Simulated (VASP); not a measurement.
Set up this calculation in VASP 6.6.1, as the native input.

| Property | Result |
| --- | --- |
| Task | single point |
| Functional | PBE |
| Potentials or basis | VASP PAW PBE potentials, release 64 (Zn, O) |
| Cutoff | 600 eV |
| k mesh | 11 × 11 × 6 |
| Occupations | fermi-dirac, width 0.02 eV |
| Spin | no spin polarisation |
| Dipole correction | no |
| Further INCAR settings | ALGO = Normal; EDIFF = 1e-06; NBANDS = 26 |

The structure of ZnO lies in POSCAR:

```
ZnO
1.0
    3.2054838058      0.0000000000      0.0000000000
   -1.6027419029      2.7760304072      0.0000000000
    0.0000000000      0.0000000000      5.1334697570
Zn O
2 2
Direct
    0.3333333333      0.6666666667      0.0004799578
    0.6666666667      0.3333333333      0.5004799578
    0.3333333333      0.6666666667      0.3816200422
    0.6666666667      0.3333333333      0.8816200422
```

These files were run (other wordings do the same):

INCAR

```
ALGO     = Normal         # electronic algorithm
EDIFF    = 1E-6           # SCF threshold, eV
ENCUT    = 600            # plane-wave cutoff, eV
GGA      = PE             # functional
GGA_COMPAT= F            
ISIF     = 2              # what is computed and relaxed
ISMEAR   = -1             # smearing method
LASPH    = T              # aspherical terms in the spheres
LCHARG   = F              # write CHGCAR
LREAL    = F              # projectors in reciprocal space
LWAVE    = F              # write WAVECAR
NBANDS   = 26             # bands
NELM     = 120            # most SCF steps
PREC     = Accurate       # precision mode
SIGMA    = 0.02           # smearing width, eV
```

KPOINTS

```
k-points
0
Gamma
  11 11 6
```

Potentials or basis: VASP PAW PBE potentials, release 64 (Zn, O).

Launch:

```console
$ cat potpaw_PBE.64/Zn/POTCAR potpaw_PBE.64/O/POTCAR > POTCAR
$ mpirun -np 1 vasp_std > vasp.out
```

Results of the run:

| Item | Value |
| --- | --- |
| Pressure | 12.8 GPa |
| Largest force | 0.005 eV/Å |
| Band gap on the k mesh | 0.85 eV |

Caveat: the cell stands under pressure.

Wall time 120 s on 1 thread of AMD EPYC 7R43 64-Core Processor (Zen 3), with other jobs on the host, peak memory 0.18 GiB.
